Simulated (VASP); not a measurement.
# Rb (C2/m) in VASP: a series of runs

The runs below take Rb through single point, with PBE.

Program: VASP 6.6.1. These are calculated values, not measurements. Logs are shortened: lines on timing, memory, paths and dates and some standing lists are left out, and cuts for length are marked.

**1. The cell of the first run**

The structure is monoclinic, space group C2/m (No. 12). The conventional cell has a = 7.479 Å, b = 5.671 Å, c = 5.289 Å, α = 90.00°, β = 126.39°, γ = 90.00°.

**2. Single point, PBE (engineering shear strain xy -0.1400, strain +e along x and -e along y -0.0700)**

Contents of INCAR:

```
PREC = Accurate
ENCUT = 520
EDIFF = 1E-6
ISMEAR = 0
SIGMA = 0.15
LREAL = False
LASPH = True
NELM = 100
ALGO = Fast
ISIF = 2
LWAVE = False
LCHARG = False
GGA = PE
NBANDS = 10
```

Contents of KPOINTS:

```
regular mesh
0
Gamma
  12 12 12
```

Contents of POSCAR:

```
Rb
1.0
   -2.8352805449      3.2322198212      2.8352805449
    2.8352805449     -3.2322198212      2.8352805449
    2.4383412686      2.8352805449     -2.8352805449
Rb
1
Direct
    0.0000000000      0.0000000000      0.0000000000
```

Potentials or basis: VASP PAW PBE potentials, release 64 (Rb_sv).

The run is started by

```bash
cat potpaw_PBE.64/Rb_sv/POTCAR > POTCAR
mpirun -np 1 vasp_std > vasp.out
```

OUTCAR:

```text
PREC = Accurate
   ENCUT = 520
   EDIFF = 1E-6
   ISMEAR = 0
   LREAL = False
   LASPH = True
   NELM = 100
   ISIF = 2
   GGA = PE

 ion  position               nearest neighbor table
   1  0.000  0.000  0.000-

  LATTYP: Found a base centered monoclinic cell.
 ALAT       =     7.4791239889
 B/A-ratio  =     0.7581851963
 C/A-ratio  =     0.7071067812
 COS(beta)  =    -0.5932933190

  Lattice vectors:

 A1 = (  -2.4383412686,  -2.8352805449,   2.8352805449)
 A2 = (  -2.4383412686,  -2.8352805449,  -2.8352805449)
 A3 = (   5.2736218135,  -0.3969392763,   0.0000000000)

Analysis of symmetry for initial positions (statically):
=====================================================================
 Subroutine PRICEL returns:
 Original cell was already a primitive cell.

 Routine SETGRP: Setting up the symmetry group for a
 base centered monoclinic supercell.

 Subroutine GETGRP returns: Found  4 space group operations
 (whereof  4 operations were pure point group operations)
 out of a pool of  4 trial point group operations.

The static configuration has the point symmetry C_2h.

Analysis of symmetry for dynamics (positions and initial velocities):
=====================================================================
 Subroutine PRICEL returns:
 Original cell was already a primitive cell.

 Routine SETGRP: Setting up the symmetry group for a
 base centered monoclinic supercell.

 Subroutine GETGRP returns: Found  4 space group operations
 (whereof  4 operations were pure point group operations)
 out of a pool of  4 trial point group operations.

The dynamic configuration has the point symmetry C_2h.

 Subroutine INISYM returns: Found  4 space group operations
 (whereof  4 operations are pure point group operations),
 and found     1 'primitive' translations

----------------------------------------------------------------------------------------

                                     Primitive cell

  volume of cell :      90.2757

  direct lattice vectors                    reciprocal lattice vectors
    -2.835280545  3.232219821  2.835280545     0.012466630  0.165628090  0.176349392
     2.835280545 -3.232219821  2.835280545     0.190561351  0.012466630  0.176349392
     2.438341269  2.835280545 -2.835280545     0.203027981  0.178094720  0.000000000

  length of vectors
     5.150230724  5.150230724  4.692881810     0.242254389  0.259938749  0.270070529

  position of ions in fractional coordinates (direct lattice)
     0.000000000  0.000000000  0.000000000

  ion indices of the primitive-cell ions
   primitive index   ion index
                 1           1

----------------------------------------------------------------------------------------

 KPOINTS: regular mesh

Automatic generation of k-mesh.
 Grid dimensions read from file:
 generate k-points for:   12   12   12

 Generating k-lattice:

  Cartesian coordinates                     Fractional coordinates (reciprocal lattice)
     0.001038886  0.013802341  0.014695783     0.083333333 -0.000000000  0.000000000
     0.015880113  0.001038886  0.014695783     0.000000000  0.083333333  0.000000000
     0.016918998  0.014841227  0.000000000     0.000000000  0.000000000  0.083333333

  Length of vectors
     0.020187866  0.021661562  0.022505877

  Shift w.r.t. Gamma in fractional coordinates (k-lattice)
     0.000000000  0.000000000  0.000000000

 Subroutine IBZKPT returns following result:
 ===========================================

 Found    476 irreducible k-points:

 Following reciprocal coordinates:
            Coordinates               Weight
  0.000000  0.000000  0.000000      1.000000
  0.083333  0.000000  0.000000      4.000000
  0.166667  0.000000  0.000000      4.000000
  0.250000  0.000000  0.000000      4.000000
  0.333333 -0.000000  0.000000      4.000000
  0.416667 -0.000000  0.000000      4.000000
[... 16 lines left out ...]
  0.250000  0.166667  0.000000      4.000000
  0.333333  0.166667  0.000000      4.000000
 [... further k-points ...]
   k-points           NKPTS =    476   k-points in BZ     NKDIM =    476   number of bands    NBANDS=     10
   number of dos      NEDOS =    301   number of ions     NIONS =      1
   total plane-waves  NPLWV =  57600
   dimension x,y,z NGX =    40 NGY =   40 NGZ =   36
   dimension x,y,z NGXF=    80 NGYF=   80 NGZF=   72
   ions per type =               1
   NGX,Y,Z   is equivalent  to a cutoff of  12.91, 12.91, 12.75 a.u.
   NGXF,Y,Z  is equivalent  to a cutoff of  25.82, 25.82, 25.51 a.u.
 SYSTEM =  unknown system
   PREC   = accura    normal or accurate (medium, high low for compatibility)
   ISTART =      0    job   : 0-new  1-cont  2-samecut
   ICHARG =      2    charge: 1-file 2-atom 10-const
   ISPIN  =      1    spin polarized calculation?
   LNONCOLLINEAR =      F non collinear calculations
   LSORBIT =      F    spin-orbit coupling
   LASPH  =      T    aspherical Exc in radial PAW
   ENCUT  =  520.0 eV  38.22 Ry    6.18 a.u.   9.58  9.58  8.73*2*pi/ulx,y,z
   NELM   =    100;   NELMIN=  2; NELMDL= -5     # of ELM steps
   EDIFF  = 0.1E-05   stopping-criterion for ELM
   LREAL  =      F    real-space projection
   EDIFFG = 0.1E-04   stopping-criterion for IOM
   NSW    =      0    number of steps for IOM
   IBRION =     -1    ionic relax: 0-MD 1-quasi-New 2-CG
   NFREE  =      0    steps in history (QN), initial steepest desc. (CG)
   ISIF   =      2    stress and relaxation
   ISYM   =      2    0-nonsym 1-usesym 2-fastsym
   POTIM  = 0.5000    time-step for ionic-motion
   TEBEG  =    0.0;   TEEND  =   0.0 temperature during run
   PSTRESS=    0.0 pullay stress
   NELECT =       9.0000    total number of electrons
   NUPDOWN=      -1.0000    fix difference up-down
   EMIN   =  10.00;   EMAX   =-10.00  energy-range for DOS
   EFERMI =   0.00;   METHOD = LEGACY
   ISMEAR =     0;   SIGMA  =   0.15  broadening in eV -4-tet -1-fermi 0-gaus
   EFERMI_NEDOS =   21; number of points for ismear=-14 and -15
   IALGO  =     68    algorithm
   IMIX   =      4    mixing-type and parameters
     AMIX     =   0.40;   BMIX     =  1.00
     AMIX_MAG =   1.60;   BMIX_MAG =  1.00
  volume/ion in A,a.u.               =      90.28       609.21
  Fermi-wavevector in a.u.,A,eV,Ry     =   0.759099  1.434490  7.840111  0.576232
  Thomas-Fermi vector in A             =   1.857818
   LORBIT       =      0    0 simple, 1 ext, 2 COOP (PROOUT), +10 PAW based schemes
   GGA     = PE    functional components
   LHFCALC =     F    Hartree Fock is set to
   AEXX    =    0.0000 exact exchange contribution
   IVDW    =     0    specifies the selected vdW correction
   LEPSILON=     F    determine dielectric tensor
   LRPA    =     F    only Hartree local field effects (RPA)
 non-spin polarized calculation
 RMM-DIIS sequential band-by-band and
 Gauss-broadening in eV      SIGMA  =   0.15
  energy-cutoff  :      520.00
  volume of cell :       90.28
 maximum number of plane-waves:      2451
 NGX is ok and might be reduce to    40

 number of electron       9.0000000 magnetization

 Free energy of the ion-electron system (eV)
  ---------------------------------------------------
  ext. energy  EPLUGINS =         0.00000000
  ---------------------------------------------------
  free energy    TOTEN  =        -0.92925626 eV

  energy without entropy =       -0.91884275  energy(sigma->0) =       -0.92404951

 E-fermi :   0.0402     XC(G=0):  -5.4839

 val. band max:        0.0372727103   @ k =  -0.2500  -0.3333   0.1667
 cond. band min:       0.0449182809   @ k =   0.1667   0.2500   0.0833
 fundamental gap:      0.0076455706
 Fermi energy:         0.0402371161

 k-point     1 :       0.0000    0.0000    0.0000
  band No.  band energies     occupation
      1     -28.8836      2.00000
      2     -12.9294      2.00000
      3     -12.9214      2.00000
      4     -12.9159      2.00000
      5      -1.9500      2.00000
      6       3.2776      0.00000
      7       3.4405      0.00000
      8       4.2271      0.00000
      9       4.5042      0.00000
     10       5.2196      0.00000

 k-point     2 :       0.0833    0.0000    0.0000
  band No.  band energies     occupation
      1     -28.8833      2.00000
      2     -12.9313      2.00000
      3     -12.9264      2.00000
      4     -12.9178      2.00000
      5      -1.8724      2.00000
      6       3.2072      0.00000
      7       3.4260      0.00000
      8       4.1740      0.00000
      9       4.3703      0.00000
     10       5.1276      0.00000

 k-point     3 :       0.1667    0.0000    0.0000
  band No.  band energies     occupation
      1     -28.8824      2.00000
      2     -12.9493      2.00000
      3     -12.9319      2.00000
      4     -12.9183      2.00000
      5      -1.6445      2.00000
      6       2.8717      0.00000
      7       3.3653      0.00000
      8       4.1981      0.00000
      9       4.2617      0.00000
     10       4.9842      0.00000

 k-point     4 :       0.2500    0.0000    0.0000
  band No.  band energies     occupation
      1     -28.8812      2.00000
      2     -12.9781      2.00000
      3     -12.9360      2.00000
      4     -12.9177      2.00000
      5      -1.2807      2.00000
      6       2.3238      0.00000
      7       3.2405      0.00000
      8       4.2728      0.00000
      9       4.4176      0.00000
     10       4.9593      0.00000

 k-point     5 :       0.3333   -0.0000    0.0000
  band No.  band energies     occupation
      1     -28.8800      2.00000
      2     -13.0068      2.00000
      3     -12.9402      2.00000
      4     -12.9168      2.00000
      5      -0.8051      2.00000
      6       1.7192      0.00000
      7       3.0865      0.00000
      8       4.2885      0.00000
      9       4.6697      0.00000
     10       5.1570      0.00000

 k-point     6 :       0.4167   -0.0000    0.0000
  band No.  band energies     occupation
      1     -28.8792      2.00000
      2     -13.0276      2.00000
      3     -12.9433      2.00000
      4     -12.9161      2.00000
      5      -0.2580      1.99507
      6       1.1093      0.00000
      7       2.9674      0.00000
      8       4.2253      0.00000
      9       4.8884      0.00000
     10       5.4350      0.00000
[... 183 lines left out ...]
 k-point    21 :       0.0833    0.1667    0.0000
  band No.  band energies     occupation
      1     -28.8813      2.00000
      2     -12.9737      2.00000
      3     -12.9363      2.00000
      4     -12.9199      2.00000
      5      -1.3466      2.00000
      6       2.7637      0.00000
      7       3.0429      0.00000
      8       3.8573      0.00000
      9       4.4580      0.00000
     10       4.9691      0.00000

 k-point    22 :       0.1667    0.1667    0.0000
  band No.  band energies     occupation
      1     -28.8802      2.00000
      2     -13.0007      2.00000
      3     -12.9389      2.00000
      4     -12.9198      2.00000
      5      -0.9659      2.00000
      6       2.2195      0.00000
      7       2.8284      0.00000
      8       4.2053      0.00000
      9       4.4623      0.00000
     10       5.0275      0.00000

 k-point    23 :       0.2500    0.1667    0.0000
  band No.  band energies     occupation
      1     -28.8792      2.00000
      2     -13.0216      2.00000
      3     -12.9440      2.00000
      4     -12.9196      2.00000
      5      -0.4773      2.00000
      6       1.6479      0.00000
      7       2.6130      0.00000
      8       4.4126      0.00000
      9       4.5732      0.00000
     10       5.0019      0.00000

 k-point    24 :       0.3333    0.1667    0.0000
  band No.  band energies     occupation
      1     -28.8787      2.00000
      2     -13.0309      2.00000
      3     -12.9501      2.00000
      4     -12.9194      2.00000
      5       0.0828      0.68820
      6       1.0745      0.00000
      7       2.4258      0.00000
      8       4.2902      0.00000
      9       4.8295      0.00000
     10       5.1029      0.00000

 [... further k-points ...]

------------------------ aborting loop because EDIFF is reached ----------------------------------------

  FORCE on cell =-STRESS in cart. coord.  units (eV):
  Direction    XX          YY          ZZ          XY          YZ          ZX
  --------------------------------------------------------------------------------------
  -------------------------------------------------------------------------------------
  Total        0.0397757      0.0115067      0.0326345      0.1456517      0.0000000      0.0000000
  in kB        0.7059237      0.2042155      0.5791847      2.5849668      0.0000000      0.0000000
  external PRESSURE =       0.4964413 kB  Pullay stress =       0.0000000 kB

 VOLUME and BASIS-vectors are now :
 -----------------------------------------------------------------------------
  energy-cutoff  :      520.00
  volume of cell :       90.28
      direct lattice vectors                 reciprocal lattice vectors
    -2.835280545  3.232219821  2.835280545     0.012466630  0.165628090  0.176349392
     2.835280545 -3.232219821  2.835280545     0.190561351  0.012466630  0.176349392
     2.438341269  2.835280545 -2.835280545     0.203027981  0.178094720  0.000000000

 POSITION                                       TOTAL-FORCE (eV/Angst)
 -----------------------------------------------------------------------------------
      0.00000      0.00000      0.00000         0.000000      0.000000      0.000000
 -----------------------------------------------------------------------------------
    total drift:                                0.000000      0.000000     -0.000000

  FREE ENERGIE OF THE ION-ELECTRON SYSTEM (eV)
  ---------------------------------------------------
  free  energy   TOTEN  =        -0.9292562588 eV

  energy  without entropy=       -0.9188427550  energy(sigma->0) =       -0.92404951
```

Run time: 8.3 min. Hardware: 1 thread of Intel Xeon Platinum 8488C (Sapphire Rapids), shared host; peak memory 0.53 GiB.

What came out:

```
Free energy            : -0.9293 eV
Pressure               : 0.0 GPa
Band gap on the k mesh : zero (an odd number of electrons rules out a gap without spin polarisation)
```

Levels at points of the mesh, in eV from the Fermi level:
```csv
k point,band 1,band 2,band 3,band 4,band 5,band 6,band 7,band 8,band 9
"(0.00, 0.00, 0.00)",-28.92,-12.97,-12.96,-12.96,-1.99,3.24,3.40,4.19,4.46
"(0.50, 0.00, 0.00)",-28.92,-13.08,-12.98,-12.96,0.12,0.63,2.88,4.14,5.00
"(0.00, 0.50, 0.00)",-28.92,-13.07,-13.00,-12.96,0.37,0.96,2.21,4.47,4.53
"(0.50, 0.50, 0.00)",-28.92,-13.04,-12.98,-12.96,-0.01,0.51,2.60,4.58,5.57
"(0.00, 0.00, 0.50)",-28.92,-13.09,-13.02,-12.97,0.50,1.18,2.54,3.72,4.88
"(0.50, 0.50, 0.50)",-28.91,-13.07,-13.04,-13.00,1.08,1.42,2.68,3.23,4.07
```

Caveat: the cell differs from its parent crystal (engineering shear strain xy -0.1400, strain +e along x and -e along y -0.0700).

**3. Single point, PBE (engineering shear strain xy -0.0700, strain +e along x and -e along y -0.0700)**

INCAR: that of step 2 with these lines changed.

```diff
@@ -7,3 +7,3 @@
 LASPH = True
-NELM = 100
+NELM = 60
 ALGO = Fast
```

Contents of KPOINTS:

```
Automatic mesh
0
Gamma
  12 12 12
```

Contents of POSCAR:

```
Rb
1.0
   -2.7360457258      3.1329850021      2.8352805449
    2.7360457258     -3.1329850021      2.8352805449
    2.5375760877      2.9345153640     -2.8352805449
Rb
1
Direct
    0.0000000000      0.0000000000      0.0000000000
```

Potentials or basis: VASP PAW PBE potentials, release 64 (Rb_sv).

The run is started by

```bash
cat potpaw_PBE.64/Rb_sv/POTCAR > POTCAR
mpirun -np 1 vasp_std > vasp.out
```

It took 6.5 min on 1 thread of Intel Xeon Platinum 8488C (Sapphire Rapids), shared host; peak memory 0.53 GiB.

It converged, with:

```yaml
Free_energy: -0.9370 eV
Pressure: 0.0 GPa
Band_gap_on_the_k_mesh: zero (an odd number of electrons rules out a gap without spin polarisation)
```

Stress tensor (GPa, compression positive):
```
0.07 0.13 0.00
0.13 0.00 0.00
0.00 0.00 0.00
```

Levels at points of the mesh, in eV from the Fermi level:
| k point | band 2 | band 3 | band 4 | band 5 | band 6 | band 7 |
| --- | --- | --- | --- | --- | --- | --- |
| (0.00, 0.00, 0.00) | -12.95 | -12.95 | -12.94 | -1.98 | 3.32 | 3.64 |
| (0.50, 0.00, 0.00) | -13.05 | -12.97 | -12.94 | 0.11 | 0.63 | 2.97 |
| (0.00, 0.50, 0.00) | -13.05 | -12.98 | -12.95 | 0.37 | 0.96 | 2.25 |
| (0.50, 0.50, 0.00) | -13.04 | -12.97 | -12.95 | 0.13 | 0.65 | 2.60 |
| (0.00, 0.00, 0.50) | -13.06 | -12.99 | -12.95 | 0.39 | 0.99 | 2.57 |
| (0.50, 0.50, 0.50) | -13.04 | -13.02 | -12.99 | 1.09 | 1.41 | 2.63 |

Caveat: the cell differs from its parent crystal (engineering shear strain xy -0.0700, strain +e along x and -e along y -0.0700).

**4. Single point, PBE (engineering shear strain xy -0.1400, strain +e along x and -e along y -0.0350)**

Contents of INCAR:

```
SYSTEM = Rb
PREC = Accurate
ENCUT = 520
EDIFF = 1E-6
ISMEAR = 0
SIGMA = 0.15
LREAL = .FALSE.
LASPH = .TRUE.
NELM = 60
ALGO = Fast
ISIF = 2
LWAVE = .FALSE.
LCHARG = .FALSE.
GGA = PE
NBANDS = 10
```

Contents of KPOINTS:

```
regular mesh
0
G
  12 12 12
  0 0 0
```

Contents of POSCAR:

```
Rb
1.0
   -2.9345153640      3.1329850021      2.8352805449
    2.9345153640     -3.1329850021      2.8352805449
    2.5375760877      2.7360457258     -2.8352805449
Rb
1
Direct
    0.0000000000      0.0000000000      0.0000000000
```

The run is started by

```bash
cat potpaw_PBE.64/Rb_sv/POTCAR > POTCAR
mpirun -np 1 vasp_std > vasp.out
```

Run time: 4.9 min. Hardware: 1 thread of Intel Xeon Platinum 8488C (Sapphire Rapids), shared host; peak memory 0.53 GiB.

It converged, with:

* Free energy: -0.9300 eV
* Pressure: 0.0 GPa
* Band gap on the k mesh: zero (an odd number of electrons rules out a gap without spin polarisation)

Stress tensor (GPa, compression positive):
```
0.03 0.27 0.00
0.27 0.01 0.00
0.00 0.00 0.07
```

Levels at points of the mesh, in eV from the Fermi level:
| k point | band 1 | band 2 | band 3 | band 4 | band 5 | band 6 | band 7 | band 8 | band 9 | band 10 |
| --- | --- | --- | --- | --- | --- | --- | --- | --- | --- | --- |
| (0.00, 0.00, 0.00) | -28.92 | -12.97 | -12.96 | -12.96 | -1.98 | 3.33 | 3.39 | 4.05 | 4.57 | 5.03 |
| (0.50, 0.00, 0.00) | -28.92 | -13.08 | -12.99 | -12.96 | 0.18 | 0.71 | 2.69 | 4.23 | 5.10 | 5.10 |
| (0.00, 0.50, 0.00) | -28.92 | -13.07 | -12.99 | -12.96 | 0.31 | 0.87 | 2.36 | 4.40 | 4.69 | 5.36 |
| (0.50, 0.50, 0.00) | -28.92 | -13.04 | -12.98 | -12.96 | -0.03 | 0.49 | 2.59 | 4.63 | 5.53 | 5.68 |
| (0.00, 0.00, 0.50) | -28.92 | -13.09 | -13.02 | -12.97 | 0.48 | 1.16 | 2.54 | 3.84 | 4.84 | 4.87 |
| (0.50, 0.50, 0.50) | -28.91 | -13.07 | -13.04 | -13.00 | 1.17 | 1.35 | 2.98 | 3.24 | 3.67 | 4.63 |

Caveat: the cell differs from its parent crystal (engineering shear strain xy -0.1400, strain +e along x and -e along y -0.0350).

**5. Summary**

| cell | gap on the mesh (eV) | pressure (GPa) |
| --- | --- | --- |
| a = 5.150, b = 5.150, c = 4.693 Å, angles 115.2, 103.9, 113.2°, 1 atom | none | 0.0 |
| a = 5.034, b = 5.034, c = 4.805 Å, angles 115.2, 103.8, 111.4°, 1 atom | none | 0.0 |
| a = 5.144, b = 5.144, c = 4.687 Å, angles 112.3, 106.7, 113.1°, 1 atom | none | 0.0 |

Alike in all rows: task single point; level PBE; potentials or basis VASP PAW PBE potentials, release 64 (Rb_sv); no spin polarisation; k mesh 12 × 12 × 12; cutoff (eV) 520; smearing gaussian 0.15 eV.

Total energies depend on the potentials used, so only differences within one code and one set of settings carry meaning.
